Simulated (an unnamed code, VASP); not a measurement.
MgSnN: VASP beside the unnamed code

```
Mg Sn N
1.0
     3.55024    0.00000    0.00000
    -1.77512    3.07460    0.00000
     0.00000    0.00000    4.81798
Mg Sn N
1 1 1
Direct
  0.00000 0.00000 0.50000
  0.66667 0.33333 0.00000
  0.66667 0.33333 0.50000
```

Change from the starting cell: species swapped into the LiNiN type (P-6m2, No. 187).

Alike in both runs: functional PBE; k mesh 18 × 18 × 10; occupations gaussian, width 0.1 eV; no spin polarisation.

The unnamed code relaxed the structure, and its values are those at the end. VASP's run is a single point on that final structure, the one shown.

```csv
,VASP,unnamed code
version,VASP 6.6.1,unnamed code
potentials or method,"VASP PAW PBE potentials, release 64 (Mg, Sn_d, N), cutoff 600 eV","scalar-relativistic, plane waves, PAW"
valence electrons in the cell,21,29
```

|  | VASP | unnamed code | unnamed code less VASP |
| --- | --- | --- | --- |
| gap on the k mesh at the Fermi level (eV) | none | none | - |
| pressure (GPa) | -0.1 | 0.0 | +0.14 |

A gap of «none» marks a metal or a gap that the smearing closes. VASP's potentials hold 21 valence electrons a cell and the unnamed code's 29, so a difference there can come from the potentials and not from the codes.

Time and hardware:

- unnamed code: 63 s of wall time on 1 thread of an Arm Neoverse V2, started by `dft run input.yaml --threads 1 --pin off --max-ram 2560MiB --backend cpu --events-out ev --progress --plain --runs-dir out`.

Each time is that of a single run on a host shared with other jobs, which can slow it. The unnamed code's time covers its whole relaxation, of 3 steps. The unnamed code was a development build. These times show the scale of the cost.
